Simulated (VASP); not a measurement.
# Al2O3 (C2/c) in VASP: notebook

The runs below take Al2O3 through single point, with PBE.

Program: VASP 6.6.1. These are calculated values, not measurements. Logs are shortened: lines on timing, memory, paths and dates and some standing lists are left out, and cuts for length are marked.

## 1. The cell of the first run

Symmetry: C2/c, No. 15, monoclinic system. The conventional cell has a = 8.337 Å, b = 4.809 Å, c = 4.977 Å, α = 90.00°, β = 118.79°, γ = 90.00°. Within 2.4 Å of Al (site symmetry 1) lie 6 O at 1.82 to 2.07 Å. Within 2.4 Å of O (site symmetry 2) lie 4 Al at 1.82 to 1.99 Å. Within 2.9 Å of O (site symmetry 1) lie 4 Al at 1.87 to 2.07 Å and 12 O at 2.55 to 2.90 Å.

## 2. Single point, PBE (strain +0.0875 x Voigt [0, 0, 0, 1, 0, 0])

Contents of INCAR:

```
PREC     = Accurate       # precision mode
ENCUT    = 600            # plane-wave cutoff, eV
EDIFF    = 1E-6           # SCF threshold, eV
ISMEAR   = 0              # smearing method
SIGMA    = 0.05           # smearing width, eV
LREAL    = False          # projectors in reciprocal space
LASPH    = True           # aspherical terms in the spheres
NELM     = 120            # most SCF steps
ALGO     = Normal         # electronic algorithm
ISIF     = 2              # what is computed and relaxed
LWAVE    = False          # write WAVECAR
LCHARG   = True           # write CHGCAR
GGA      = PE             # functional
LELF     = True           # ELF
LVHAR    = True         
NBANDS   = 35             # bands
GGA_COMPAT= False
```

Contents of KPOINTS:

```
regular mesh
0
Gamma
  6 6 6
```

Contents of POSCAR:

```
Al2O3
1.0
    2.4043544273      1.5795382994      4.4352145930
   -2.4043544273      1.5795382994      4.4352145930
    0.0000000000     -2.5849257280      4.2530192918
Al O
4 6
Direct
    0.8521479317      0.8521479317      0.8521479317
    0.6478520683      0.6478520683      0.6478520683
    0.1478520683      0.1478520683      0.1478520683
    0.3521479317      0.3521479317      0.3521479317
    0.0561765926      0.4438234074      0.7500000000
    0.7500000000      0.0561765926      0.4438234074
    0.4438234074      0.7500000000      0.0561765926
    0.9438234074      0.5561765926      0.2500000000
    0.2500000000      0.9438234074      0.5561765926
    0.5561765926      0.2500000000      0.9438234074
```

Potentials or basis: VASP PAW PBE potentials, release 64 (Al, O).

Launch:

```bash
cat potpaw_PBE.64/Al/POTCAR potpaw_PBE.64/O/POTCAR > POTCAR
mpirun -np 1 vasp_std > vasp.out
```

OUTCAR:

```text
PREC = Accurate
   ENCUT = 600
   EDIFF = 1E-6
   ISMEAR = 0
   LREAL = False
   LASPH = True
   NELM = 120
   ISIF = 2
   GGA = PE

 ion  position               nearest neighbor table
   1  0.852  0.852  0.852-   8 1.82  10 1.87   6 1.92   9 1.93   5 1.99   7 2.07   2 2.68   3 2.78
                             3 2.84   3 2.84   2 3.13   2 3.32   2 3.32
   2  0.648  0.648  0.648-   8 1.82   9 1.87   7 1.92  10 1.93   5 1.99   6 2.07   1 2.68   4 2.78
                             4 2.84   4 2.84   1 3.13   1 3.32   1 3.32
   3  0.148  0.148  0.148-   5 1.82   7 1.87   9 1.92   6 1.93   8 1.99  10 2.07   4 2.68   1 2.78
                             1 2.84   1 2.84   4 3.13   4 3.32   4 3.32
   4  0.352  0.352  0.352-   5 1.82   6 1.87  10 1.92   7 1.93   8 1.99   9 2.07   3 2.68   2 2.78
                             2 2.84   2 2.84   3 3.13   3 3.32   3 3.32
   5  0.056  0.444  0.750-   3 1.82   4 1.82   1 1.99   2 1.99
   6  0.750  0.056  0.444-   4 1.87   1 1.92   3 1.93   2 2.07
   7  0.444  0.750  0.056-   3 1.87   2 1.92   4 1.93   1 2.07
   8  0.944  0.556  0.250-   1 1.82   2 1.82   3 1.99   4 1.99
   9  0.250  0.944  0.556-   2 1.87   3 1.92   1 1.93   4 2.07
  10  0.556  0.250  0.944-   1 1.87   4 1.92   2 1.93   3 2.07

  LATTYP: Found a base centered monoclinic cell.
 ALAT       =     8.3368952886
 B/A-ratio  =     0.5767985189
 C/A-ratio  =     0.5969786235
 COS(beta)  =    -0.4815327611

  Lattice vectors:

 A1 = (   2.4043544273,   4.1644640274,   0.1821953012)
 A2 = (  -2.4043544273,   4.1644640274,   0.1821953012)
 A3 = (   0.0000000000,  -2.5849257280,   4.2530192918)

Analysis of symmetry for initial positions (statically):
=====================================================================
 Subroutine PRICEL returns:
 Original cell was already a primitive cell.

 Routine SETGRP: Setting up the symmetry group for a
 base centered monoclinic supercell.

 Subroutine GETGRP returns: Found  4 space group operations
 (whereof  2 operations were pure point group operations)
 out of a pool of  4 trial point group operations.

The static configuration has the point symmetry S_2 .
 The point group associated with its full space group is C_2h.

Analysis of symmetry for dynamics (positions and initial velocities):
=====================================================================
 Subroutine PRICEL returns:
 Original cell was already a primitive cell.

 Routine SETGRP: Setting up the symmetry group for a
 base centered monoclinic supercell.

 Subroutine GETGRP returns: Found  4 space group operations
 (whereof  2 operations were pure point group operations)
 out of a pool of  4 trial point group operations.

The dynamic configuration has the point symmetry S_2 .
 The point group associated with its full space group is C_2h.

 Subroutine INISYM returns: Found  4 space group operations
 (whereof  2 operations are pure point group operations),
 and found     1 'primitive' translations

----------------------------------------------------------------------------------------

                                     Primitive cell

  volume of cell :      87.4344

  direct lattice vectors                    reciprocal lattice vectors
     2.404354427  1.579538299  4.435214593     0.207956029  0.116953599  0.071082764
    -2.404354427  1.579538299  4.435214593    -0.207956029  0.116953599  0.071082764
     0.000000000 -2.584925728  4.253019292     0.000000000 -0.243927559  0.086871315

  length of vectors
     5.286491269  5.286491269  4.976948273     0.248951027  0.248951027  0.258934894

  position of ions in fractional coordinates (direct lattice)
     0.852147932  0.852147932  0.852147932
     0.647852068  0.647852068  0.647852068
     0.147852068  0.147852068  0.147852068
     0.352147932  0.352147932  0.352147932
     0.056176593  0.443823407  0.750000000
     0.750000000  0.056176593  0.443823407
     0.443823407  0.750000000  0.056176593
     0.943823407  0.556176593  0.250000000
     0.250000000  0.943823407  0.556176593
     0.556176593  0.250000000  0.943823407

  ion indices of the primitive-cell ions
   primitive index   ion index
                 1           1
                 2           2
                 3           3
                 4           4
                 5           5
                 6           6
                 7           7
                 8           8
                 9           9
                10          10

----------------------------------------------------------------------------------------

 KPOINTS: regular mesh

Automatic generation of k-mesh.
 Grid dimensions read from file:
 generate k-points for:    6    6    6

 Generating k-lattice:

  Cartesian coordinates                     Fractional coordinates (reciprocal lattice)
     0.034659338  0.019492266  0.011847127     0.166666667  0.000000000  0.000000000
    -0.034659338  0.019492266  0.011847127     0.000000000  0.166666667  0.000000000
     0.000000000 -0.040654593  0.014478552     0.000000000  0.000000000  0.166666667

  Length of vectors
     0.041491838  0.041491838  0.043155816

  Shift w.r.t. Gamma in fractional coordinates (k-lattice)
     0.000000000  0.000000000  0.000000000

 Subroutine IBZKPT returns following result:
 ===========================================

 Found     68 irreducible k-points:

 Following reciprocal coordinates:
            Coordinates               Weight
  0.000000  0.000000  0.000000      1.000000
  0.166667 -0.000000  0.000000      4.000000
  0.333333  0.000000  0.000000      4.000000
  0.500000 -0.000000  0.000000      2.000000
  0.166667  0.166667  0.000000      2.000000
  0.333333  0.166667  0.000000      4.000000
[... 16 lines left out ...]
 -0.333333  0.166667  0.166667      4.000000
 -0.166667  0.166667  0.166667      4.000000
 [... further k-points ...]
   k-points           NKPTS =     68   k-points in BZ     NKDIM =     68   number of bands    NBANDS=     35
   number of dos      NEDOS =    301   number of ions     NIONS =     10
   total plane-waves  NPLWV =  70560
   dimension x,y,z NGX =    42 NGY =   42 NGZ =   40
   dimension x,y,z NGXF=    84 NGYF=   84 NGZF=   80
   ions per type =               4   6
   NGX,Y,Z   is equivalent  to a cutoff of  13.21, 13.21, 13.36 a.u.
   NGXF,Y,Z  is equivalent  to a cutoff of  26.42, 26.42, 26.72 a.u.
 SYSTEM =  unknown system
   PREC   = accura    normal or accurate (medium, high low for compatibility)
   ISTART =      0    job   : 0-new  1-cont  2-samecut
   ICHARG =      2    charge: 1-file 2-atom 10-const
   ISPIN  =      1    spin polarized calculation?
   LNONCOLLINEAR =      F non collinear calculations
   LSORBIT =      F    spin-orbit coupling
   LASPH  =      T    aspherical Exc in radial PAW
   ENCUT  =  600.0 eV  44.10 Ry    6.64 a.u.  10.56 10.56  9.94*2*pi/ulx,y,z
   NELM   =    120;   NELMIN=  2; NELMDL= -5     # of ELM steps
   EDIFF  = 0.1E-05   stopping-criterion for ELM
   LREAL  =      F    real-space projection
   EDIFFG = 0.1E-04   stopping-criterion for IOM
   NSW    =      0    number of steps for IOM
   IBRION =     -1    ionic relax: 0-MD 1-quasi-New 2-CG
   NFREE  =      0    steps in history (QN), initial steepest desc. (CG)
   ISIF   =      2    stress and relaxation
   ISYM   =      2    0-nonsym 1-usesym 2-fastsym
   POTIM  = 0.5000    time-step for ionic-motion
   TEBEG  =    0.0;   TEEND  =   0.0 temperature during run
   PSTRESS=    0.0 pullay stress
   NELECT =      48.0000    total number of electrons
   NUPDOWN=      -1.0000    fix difference up-down
   EMIN   =  10.00;   EMAX   =-10.00  energy-range for DOS
   EFERMI =   0.00;   METHOD = LEGACY
   ISMEAR =     0;   SIGMA  =   0.05  broadening in eV -4-tet -1-fermi 0-gaus
   EFERMI_NEDOS =   21; number of points for ismear=-14 and -15
   IALGO  =     38    algorithm
   IMIX   =      4    mixing-type and parameters
     AMIX     =   0.40;   BMIX     =  1.00
     AMIX_MAG =   1.60;   BMIX_MAG =  1.00
  volume/ion in A,a.u.               =       8.74        59.00
  Fermi-wavevector in a.u.,A,eV,Ry     =   1.340483  2.533145 24.448219  1.796893
  Thomas-Fermi vector in A             =   2.468792
   LORBIT       =      0    0 simple, 1 ext, 2 COOP (PROOUT), +10 PAW based schemes
   GGA     = PE    functional components
   LHFCALC =     F    Hartree Fock is set to
   AEXX    =    0.0000 exact exchange contribution
   IVDW    =     0    specifies the selected vdW correction
   LEPSILON=     F    determine dielectric tensor
   LRPA    =     F    only Hartree local field effects (RPA)
 non-spin polarized calculation
 Gauss-broadening in eV      SIGMA  =   0.05
  energy-cutoff  :      600.00
  volume of cell :       87.43
 maximum number of plane-waves:      2939
   NGX = 21   NGY = 21   NGZ = 19

 number of electron      47.9999998 magnetization

 Free energy of the ion-electron system (eV)
  ---------------------------------------------------
  ext. energy  EPLUGINS =         0.00000000
  ---------------------------------------------------
  free energy    TOTEN  =       -74.52773741 eV

  energy without entropy =      -74.52773741  energy(sigma->0) =      -74.52773741

 E-fermi :   6.0903     XC(G=0): -11.5443

 val. band max:        5.8852851990   @ k =   0.0000   0.0000   0.0000
 cond. band min:      11.6212181980   @ k =   0.0000   0.0000   0.0000
 fundamental gap:      5.7359329989
 Fermi energy:         6.0903457367

 k-point     1 :       0.0000    0.0000    0.0000
  band No.  band energies     occupation
      1     -13.2393      2.00000
      2     -11.0254      2.00000
      3     -10.9745      2.00000
      4     -10.4535      2.00000
      5     -10.4013      2.00000
      6     -10.3890      2.00000
[... 27 lines left out ...]
     34      18.9144      0.00000
     35      19.6769      0.00000
[... 843 lines left out ...]
      5     -10.5797      2.00000
      6     -10.3540      2.00000
[... 27 lines left out ...]
     34      18.8606      0.00000
     35      19.3343      0.00000

 [... further k-points ...]

------------------------ aborting loop because EDIFF is reached ----------------------------------------

  FORCE on cell =-STRESS in cart. coord.  units (eV):
  Direction    XX          YY          ZZ          XY          YZ          ZX
  --------------------------------------------------------------------------------------
  -------------------------------------------------------------------------------------
  Total       -0.0537499      1.4558956      1.0924387      0.0000000     -6.9219218      0.0000000
  in kB       -0.9849315     26.6783245     20.0182173      0.0000000   -126.8396463      0.0000000
  external PRESSURE =      15.2372034 kB  Pullay stress =       0.0000000 kB

 VOLUME and BASIS-vectors are now :
 -----------------------------------------------------------------------------
  energy-cutoff  :      600.00
  volume of cell :       87.43
      direct lattice vectors                 reciprocal lattice vectors
     2.404354427  1.579538299  4.435214593     0.207956029  0.116953599  0.071082764
    -2.404354427  1.579538299  4.435214593    -0.207956029  0.116953599  0.071082764
     0.000000000 -2.584925728  4.253019292     0.000000000 -0.243927559  0.086871315

 POSITION                                       TOTAL-FORCE (eV/Angst)
 -----------------------------------------------------------------------------------
      0.00000      0.48926     11.18312        -0.140222      0.503339      0.026239
      0.00000      0.37196      8.50205        -0.140222     -0.503339     -0.026239
      0.00000      0.08489      1.94033         0.140222     -0.503339     -0.026239
      0.00000      0.20219      4.62140         0.140222      0.503339      0.026239
     -0.93204     -1.14893      5.40737        -0.222203      0.000000      0.000000
      1.66820      0.12614      5.46316         0.125061      0.219497      0.126395
     -0.73616      1.74048      5.53378         0.125061     -0.219497     -0.126395
      0.93204      1.72308      7.71608         0.222203      0.000000      0.000000
     -1.66820      0.44801      7.66029        -0.125061     -0.219497     -0.126395
      0.73616     -1.16633      7.58967        -0.125061      0.219497      0.126395
 -----------------------------------------------------------------------------------
    total drift:                                0.000000     -0.000000      0.000000

  FREE ENERGIE OF THE ION-ELECTRON SYSTEM (eV)
  ---------------------------------------------------
  free  energy   TOTEN  =       -74.5277374119 eV

  energy  without entropy=      -74.5277374119  energy(sigma->0) =      -74.52773741
```

Wall time 7.3 min (1 thread of Oxide Virtual Turin-like, shared host); peak memory 0.32 GiB.

Results:

- Free energy: -74.5277 eV
- Pressure: 1.5 GPa
- Largest force: 0.523 eV/Å
- Band gap on the k mesh: 5.74 eV

Forces on the atoms (eV/Å):
```
Al  -0.140  0.503  0.026
Al  -0.140 -0.503 -0.026
Al   0.140 -0.503 -0.026
Al   0.140  0.503  0.026
O   -0.222  0.000  0.000
O    0.125  0.219  0.126
O    0.125 -0.219 -0.126
O    0.222  0.000  0.000
O   -0.125 -0.219 -0.126
O   -0.125  0.219  0.126
```

Levels at points of the mesh, in eV from the valence-band top:
```tsv
k point	band 20	band 21	band 22	band 23	band 24	band 25	band 26	band 27	band 28	band 29
(0.00, 0.00, 0.00)	-0.76	-0.23	-0.12	-0.11	0.00	5.74	8.84	10.29	10.45	11.41
(0.50, 0.00, 0.00)	-1.26	-1.17	-0.75	-0.19	-0.13	8.91	9.14	9.18	9.44	11.38
(0.50, 0.50, 0.00)	-1.22	-1.10	-0.98	-0.48	-0.10	9.51	9.53	9.61	9.85	10.75
(0.00, 0.00, 0.50)	-1.42	-0.81	-0.81	-0.44	-0.44	8.89	8.89	9.22	9.22	11.26
(0.50, 0.00, 0.50)	-1.26	-0.99	-0.88	-0.79	-0.35	9.06	9.28	9.57	10.01	10.75
(0.50, 0.50, 0.50)	-1.80	-0.56	-0.56	-0.26	-0.26	8.23	8.23	10.79	10.79	11.90
```

Caveat: the cell differs from its parent crystal (strain +0.0875 x Voigt [0, 0, 0, 1, 0, 0]).

## 3. Single point, PBE (strain -0.0500 x Voigt [0, 0, 0, 1, 0, 0])

Contents of INCAR:

```
SYSTEM = Al2O3
  PREC = Accurate
  ENCUT = 600
  EDIFF = 1E-6
  ISMEAR = 0
  SIGMA = 0.05
  LREAL = .False.
  LASPH = .True.
  NELM = 120
  ALGO = Normal
  ISIF = 2
  LWAVE = .False.
  LCHARG = .False.
  GGA = PE
  NBANDS = 35
  GGA_COMPAT = .False.
```

Contents of KPOINTS:

```
Automatic mesh
0
Gamma
  6 6 6
  0 0 0
```

POSCAR, as its differences from that of step 2:

```diff
@@ -2,5 +2,5 @@
 1.0
-    2.4043544273      1.5795382994      4.4352145930
-   -2.4043544273      1.5795382994      4.4352145930
-    0.0000000000     -2.5849257280      4.2530192918
+    2.4043544273      1.2787926052      4.3397789590
+   -2.4043544273      1.2787926052      4.3397789590
+    0.0000000000     -2.8856714223      4.4438905597
 Al O
```

Potentials or basis: VASP PAW PBE potentials, release 64 (Al, O).

Launch:

```bash
cat potpaw_PBE.64/Al/POTCAR potpaw_PBE.64/O/POTCAR > POTCAR
mpirun -np 1 vasp_std > vasp.out
```

It took 9.3 min on 1 thread of Oxide Virtual Turin-like, shared host; peak memory 0.33 GiB.

The run converged. Its results:

* Free energy: -74.7321 eV
* Pressure: 0.2 GPa
* Largest force: 0.294 eV/Å
* Band gap on the k mesh: 5.80 eV

Forces on the atoms (eV/Å):
```
Al   0.050 -0.290  0.010
Al   0.050  0.290 -0.010
Al  -0.050  0.290 -0.010
Al  -0.050 -0.290  0.010
O    0.089  0.000  0.000
O   -0.104 -0.110 -0.121
O   -0.104  0.110  0.121
O   -0.089  0.000  0.000
O    0.104  0.110  0.121
O    0.104 -0.110 -0.121
```

Stress tensor (GPa, compression positive):
```
0.27 0.00 0.00
0.00 0.01 7.37
0.00 7.37 0.34
```

Levels at points of the mesh, in eV from the valence-band top:
```
           k point  band 21  band 22  band 23  band 24  band 25  band 26  band 27  band 28
(0.00, 0.00, 0.00)    -0.31    -0.09    -0.05     0.00     5.80     8.88    10.33    10.84
(0.50, 0.00, 0.00)    -1.00    -0.71    -0.37    -0.25     8.93     9.15     9.23     9.38
(0.50, 0.50, 0.00)    -0.89    -0.87    -0.84    -0.35     9.08     9.45     9.51    10.07
(0.00, 0.00, 0.50)    -0.95    -0.95    -0.16    -0.16     9.14     9.14     9.34     9.34
(0.50, 0.00, 0.50)    -1.03    -0.91    -0.63    -0.20     9.41     9.43     9.64    10.07
(0.50, 0.50, 0.50)    -0.47    -0.47    -0.28    -0.28     8.30     8.30    10.82    10.82
```

Caveat: the cell differs from its parent crystal (strain -0.0500 x Voigt [0, 0, 0, 1, 0, 0]).

## 4. Single point, PBE (strain +0.0500 x Voigt [0, 0, 0, 1, 0, 0])

Contents of INCAR:

```
  ALGO = Normal
  EDIFF = 1E-6
  ENCUT = 600
  GGA = PE
  GGA_COMPAT = F
  ISIF = 2
  ISMEAR = 0
  LASPH = T
  LCHARG = F
  LREAL = F
  LWAVE = F
  NBANDS = 35
  NELM = 120
  PREC = Accurate
  SIGMA = 0.05
```

Contents of KPOINTS:

```
k-points
0
Gamma
  6 6 6
```

POSCAR, as its differences from that of step 3:

```diff
@@ -2,5 +2,5 @@
 1.0
-    2.4043544273      1.2787926052      4.3397789590
-   -2.4043544273      1.2787926052      4.3397789590
-    0.0000000000     -2.8856714223      4.4438905597
+    2.4043544273      1.4975167465      4.4091866928
+   -2.4043544273      1.4975167465      4.4091866928
+    0.0000000000     -2.6669472810      4.3050750921
 Al O
```

Launch:

```bash
cat potpaw_PBE.64/Al/POTCAR potpaw_PBE.64/O/POTCAR > POTCAR
mpirun -np 1 vasp_std > vasp.out
```

Run time: 7.5 min. Hardware: 1 thread of Oxide Virtual Turin-like, shared host; peak memory 0.32 GiB.

The run converged. Its results:

```
Free energy            : -74.7332 eV
Pressure               : 0.2 GPa
Largest force          : 0.297 eV/Å
Band gap on the k mesh : 5.81 eV
```

Forces in eV/Å, atoms in the order of the input:
```
Al  -0.072  0.288  0.010
Al  -0.072 -0.288 -0.010
Al   0.072 -0.288 -0.010
Al   0.072  0.288  0.010
O   -0.116  0.000  0.000
O    0.081  0.117  0.090
O    0.081 -0.117 -0.090
O    0.116  0.000  0.000
O   -0.081 -0.117 -0.090
O   -0.081  0.117  0.090
```

Stress tensor (GPa, compression positive):
```
-0.49  0.00  0.00
 0.00  0.74 -7.23
 0.00 -7.23  0.34
```

Levels at points of the mesh, in eV from the valence-band top:
```csv
k point,band 21,band 22,band 23,band 24,band 25,band 26,band 27,band 28
"(0.00, 0.00, 0.00)",-0.32,-0.07,-0.06,0.00,5.81,8.88,10.33,10.81
"(0.50, 0.00, 0.00)",-1.05,-0.78,-0.23,-0.17,9.03,9.19,9.24,9.42
"(0.50, 0.50, 0.00)",-1.04,-0.93,-0.57,-0.15,9.49,9.50,9.63,10.03
"(0.00, 0.00, 0.50)",-0.82,-0.82,-0.36,-0.36,9.02,9.02,9.29,9.29
"(0.50, 0.00, 0.50)",-0.96,-0.88,-0.76,-0.30,9.20,9.40,9.59,10.09
"(0.50, 0.50, 0.50)",-0.47,-0.47,-0.29,-0.29,8.31,8.31,10.82,10.82
```

Caveat: the cell differs from its parent crystal (strain +0.0500 x Voigt [0, 0, 0, 1, 0, 0]).

## 5. Overview

| cell | gap on the mesh (eV) | pressure (GPa) | largest force (eV/Å) |
| --- | --- | --- | --- |
| a = 5.286, b = 5.286, c = 4.977 Å, angles 55.8, 55.8, 54.1°, 10 atoms | 5.74 | 1.5 | 0.52 |
| a = 5.123, b = 5.123, c = 5.299 Å, angles 54.9, 54.9, 56.0°, 10 atoms | 5.80 | 0.2 | 0.29 |
| a = 5.241, b = 5.241, c = 5.064 Å, angles 55.6, 55.6, 54.6°, 10 atoms | 5.81 | 0.2 | 0.30 |

Alike in all rows: task single point; level PBE; potentials or basis VASP PAW PBE potentials, release 64 (Al, O); no spin polarisation; k mesh 6 × 6 × 6; cutoff (eV) 600; smearing gaussian 0.05 eV.

Absolute energies hang on the potentials; compare differences alone.
